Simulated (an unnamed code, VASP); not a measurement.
# MoSeS in VASP and in the unnamed code

```xyz
3
Lattice="3.2356 0.0000 0.0000 -1.6178 2.8021 0.0000 0.0000 0.0000 24.5200" Properties=species:S:1:pos:R:3 pbc="T T T"
S     0.0000    1.8681   13.6601
Mo    1.6178    0.9340   15.1689
Se    0.0000    1.8681   16.8514
```

Alike in both runs: task single point; functional PBEsol; dispersion D4; k mesh 12 × 12 × 1; occupations gaussian, width 0.04 eV; no spin polarisation.

|  | VASP | unnamed code |
| --- | --- | --- |
| version | VASP 6.6.1 | unnamed code |
| potentials or method | VASP PAW PBE potentials, release 64 (S, Mo_sv, Se), cutoff 400 eV | scalar-relativistic, plane waves, PAW |
| valence electrons in the cell | 26 | 36 |

The unnamed code gave:

```
gap on the k mesh at the Fermi level (eV) : 1.51
least direct gap on the mesh (eV)         : 1.58
rms of the force components (eV/Å)        : 0.015
```

Which values does VASP return?

gap on the k mesh at the Fermi level (eV): 1.52; least direct gap on the mesh (eV): 1.58; rms of the force components (eV/Å): 0.023.

VASP's potentials were made for PBE, not for PBEsol, and the unnamed code warns of the same on its side. Atom by atom the forces differ by 0.021 eV/Å (rms over components). VASP's potentials hold 26 valence electrons a cell and the unnamed code's 36, so a difference there can come from the potentials and not from the codes. The unnamed code's warnings: xc potential rough in thin density.

Run times:

- unnamed code: 7.7 s of wall time on 2 threads of an Intel Xeon Platinum 8259CL (Skylake/Cascade Lake), started by `dft run input.yaml --threads 2 --pin off --max-ram 5120MiB --backend cpu --events-out ev --progress --plain --runs-dir out`.

Each time is that of a single run on a shared host, so it is rough. A time includes anything else that the run computed. The unnamed code was a development build. These times show the scale of the cost.
